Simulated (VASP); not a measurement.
A run of VASP 6.6.1 is set up as follows.

File INCAR:

```
SYSTEM = AlAs
ALGO = Normal
DIPOL = 0.5 0.5 0.365
EDIFF = 1E-6
ENCUT = 400
GGA = PE
GGA_COMPAT = .FALSE.
IDIPOL = 3
ISIF = 2
ISMEAR = 0
IVDW = 12
LASPH = .TRUE.
LCHARG = .FALSE.
LDIPOL = .TRUE.
LREAL = .FALSE.
LWAVE = .FALSE.
NBANDS = 16
NELM = 120
NELMDL = -8
PREC = Accurate
SIGMA = 0.05
```

File KPOINTS:

```
k-points
0
G
  9 9 1
  0 0 0
```

Contents of POSCAR:

```
AlAs
1.0
    4.0381638196      0.0000000000      0.0000000000
   -2.0190819098      3.4971524524      0.0000000000
    0.0000000000      0.0000000000     18.4172774201
Al As
2 2
Direct
    0.3333333333      0.6666666667      0.2692384220
    1.3333333333     -0.3333333333      0.4863518758
    0.6666666667      0.3333333333      0.2443357885
    1.0000000000      0.0000000000      0.4614492423
```

Potentials or basis: VASP PAW PBE potentials, release 64 (Al, As).

Command:

```console
$ cat potpaw_PBE.64/Al/POTCAR potpaw_PBE.64/As/POTCAR > POTCAR
$ mpirun -np 1 vasp_std > vasp.out
```

**Question.** Estimate the dispersion energy per atom.

**Answer.** -0.185 eV.

**Question.** Estimate the largest force.

**Answer.** 0.136 eV/Å.

**Question.** What does it give for the band gap on the k mesh?

**Answer.** 0.99 eV.

Forces in eV/Å, atoms in the order of the input:
```
Al   0.000  0.000  0.136
Al   0.000  0.000 -0.006
As   0.000  0.000 -0.004
As   0.000  0.000 -0.126
```

Caveat: the cell differs from its parent crystal (layers slid over each other).

Time and hardware: the PBE+D3(BJ) single point behind this (4 atoms in its input) took 42 s (wall time) on one MPI rank of Intel Xeon 8481C. The host was shared with other jobs.
